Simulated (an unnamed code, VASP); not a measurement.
**AgBr in VASP and in the unnamed code**

The input INCAR:

```
PREC     = Accurate       # precision mode
ENCUT    = 400            # plane-wave cutoff, eV
EDIFF    = 1E-8           # SCF threshold, eV
ISMEAR   = -1             # smearing method
SIGMA    = 0.03           # smearing width, eV
LREAL    = False          # projectors in reciprocal space
LASPH    = True           # aspherical terms in the spheres
NELM     = 120            # most SCF steps
ALGO     = Normal         # electronic algorithm
ISIF     = 2              # what is computed and relaxed
LWAVE    = False          # write WAVECAR
LCHARG   = False          # write CHGCAR
LEFG     = True         
NBANDS   = 16             # bands
GGA_COMPAT= False
```

Contents of KPOINTS:

```
regular mesh
0
Gamma
  7 7 7
```

File POSCAR:

```
AgBr
1.0
    0.0000000000      2.8860500000      2.8571895000
    2.8860500000      0.0000000000      2.8571895000
    2.8860500000      2.8860500000      0.0000000000
Ag Br
1 1
Direct
    0.5000000000      0.5000000000      0.5000000000
    0.0000000000      0.0000000000      0.0000000000
```

Input for the unnamed code:

```yaml
crystal:
  lattice:
    - [0.0, 2.88605, 2.8571895]
    - [2.88605, 0.0, 2.8571895]
    - [2.88605, 2.88605, 0.0]
  atoms:
    - { symbol: Ag, position: [0.5, 0.5, 0.5] }
    - { symbol: Br, position: [0.0, 0.0, 0.0] }
kpoints:
  mp_grid: { grid: [7, 7, 7] }
scf:
  occupations: { method: fermi_dirac, width: 0.03 }
hamiltonian:
  xc: lda
  pseudopotentials: { kind: all_electron, datasets: crystal }
output:
  forces: true
  stress: true
  eigenvalues: true
  efg: { contact_densities: true }
```

Change from the starting cell: zz strain of -1 %, crystal datasets.

Alike in both runs: task electric field gradients; functional LDA; k mesh 7 × 7 × 7; occupations fermi-dirac, width 0.03 eV; no spin polarisation.

```csv
,VASP,unnamed code
version,VASP 6.6.1,unnamed code
potentials or method,"VASP PAW LDA potentials, release 64 (Ag, Br), cutoff 400 eV","all-electron PAW with datasets made for the crystal, scalar-relativistic"
```

|  | VASP | unnamed code | unnamed code less VASP |
| --- | --- | --- | --- |
| pressure (GPa) | -4.6 | -4.4 | +0.14 |
| traceless stress, the component that is largest in VASP (GPa) | 0.12 | 0.11 | -0.005 |
| size of Vzz on the site where it differs most (V/Å²) | 5.8 | 4.3 | -1.53 |

LDA's correlation is that of Perdew and Zunger in VASP and of Perdew and Wang (1992) in the unnamed code. The unnamed code ran all-electron here, and VASP with PAW potentials.

How long it took:

|  | VASP | unnamed code |
| --- | --- | --- |
| wall time | not given | 4.2 s |
| run on | 1 core | 1 thread |
| processor | Intel Xeon 8259CL | Arm Neoverse V2 |
| launch command | `mpirun -np 1 vasp_std > vasp.out` | `dft run input.yaml --threads 1 --pin off --max-ram 3072MiB --backend cpu --events-out ev --progress --plain --runs-dir out` |

Each time is that of a single run on a host shared with other jobs, which can slow it. A time includes anything else that the run computed. The unnamed code was a development build.
